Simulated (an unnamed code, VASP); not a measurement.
Two plane-wave programs on NaZr12

```
CELL_PARAMETERS angstrom
6.46000 0.00000 0.00000
-4.84500 8.39179 0.00000
0.00000 0.00000 5.14539
ATOMIC_POSITIONS crystal
Zr 0.02889 0.01725 0.97838
Zr 0.19623 0.22313 0.44005
Zr 0.94470 0.27466 0.83143
Zr 0.23595 0.63369 0.64788
Zr 0.98358 0.68411 0.04158
Zr 0.15047 0.89007 0.50262
Zr 0.47460 0.97966 0.97304
Zr 0.62270 0.20925 0.42757
Zr 0.50527 0.34596 0.95717
Zr 0.67573 0.56045 0.52369
Zr 0.55672 0.69649 0.05204
Zr 0.70516 0.92627 0.50717
Na 0.08983 0.45314 0.24024
```

Alike in both runs: functional PBE; dispersion D3(BJ); k mesh 4 × 3 × 4; occupations gaussian, width 0.05 eV; no spin polarisation.

The unnamed code relaxed the structure, and its values are those at the end. VASP's run is a single point on that final structure, the one shown.

```csv
,VASP,unnamed code
version,VASP 6.6.1,unnamed code
potentials or method,"VASP PAW PBE potentials, release 64 (Zr_sv, Na_pv)","scalar-relativistic, plane waves, PAW"
plane-wave cutoff (eV),520,420
valence electrons in the cell,151,153
```

```tsv
	VASP	unnamed code	unnamed code less VASP
rms of the force components (eV/Å)	0.010	0.010	-0.0002
```

VASP's potentials hold 151 valence electrons a cell and the unnamed code's 153, so a difference there can come from the potentials and not from the codes.

Time and hardware:

|  | unnamed code | VASP |
| --- | --- | --- |
| wall time | 247 s | not given |
| run on | 4 threads | 4 cores (one MPI rank each) |
| processor | Arm Neoverse V1 | AMD EPYC 7R43 (Zen 3) |
| launch command | `dft run input.yaml --threads 4 --pin off --max-ram 10240MiB --backend cpu --events-out ev --progress --plain --runs-dir out` | `mpirun -np 4 vasp_std > vasp.out` |

Each run was timed once on a shared host, so it is rough. The unnamed code's time covers its whole relaxation, of 17 steps. The unnamed code was a development build. These times show the scale of the cost.
